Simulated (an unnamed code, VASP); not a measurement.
# CoW3 in VASP and in the unnamed code

```
Co W
1.0
     3.70425    0.00000    0.00000
     0.00000    3.70425    0.00000
     0.00000    0.00000    4.09417
Co W
1 3
Direct
  0.00000 0.00000 0.00000
  0.00000 0.50000 0.50000
  0.50000 0.00000 0.50000
  0.50000 0.50000 0.00000
```

Change from the starting cell: strain -0.050 along x and y, +0.050 along z, atoms carried along.

Alike in both runs: task single point; functional PBE; k mesh 12 × 12 × 12; occupations gaussian, width 0.15 eV; no spin polarisation.

|  | VASP | unnamed code |
| --- | --- | --- |
| version | VASP 6.6.1 | unnamed code |
| potentials or method | VASP PAW PBE potentials, release 64 (Co, W_sv) | scalar-relativistic, plane waves, PAW |
| plane-wave cutoff (eV) | 520 | 420 |
| valence electrons in the cell | 51 | 59 |

```tsv
	VASP	unnamed code	unnamed code less VASP
gap on the k mesh at the Fermi level (eV)	none	none	-
pressure (GPa)	18.0	17.4	-0.63
traceless stress, the component that is largest in VASP (GPa)	-4.40	-4.49	-0.084
```

A gap of «none» marks a metal or a gap that the smearing closes. With one functional, cell and mesh, what is left measures potentials, basis and numerics. VASP's potentials hold 51 valence electrons a cell and the unnamed code's 59, so a difference there can come from the potentials and not from the codes.

Spin-orbit coupling is off throughout.

Cost of the runs:

|  | VASP | unnamed code |
| --- | --- | --- |
| wall time | not given | 18 s |
| run on | 1 core | 2 threads |
| processor | AMD EPYC 7R43 (Zen 3) | Intel Xeon at 2.5 GHz (Skylake/Cascade Lake) |
| launch command | `mpirun -np 1 vasp_std > vasp.out` | `dft run input.yaml --threads 2 --pin off --max-ram 5120MiB --backend cpu --events-out ev --progress --plain --runs-dir out` |

Each run was timed once on a host shared with other jobs, which can slow it. A time includes anything else that the run computed. The unnamed code was a development build.
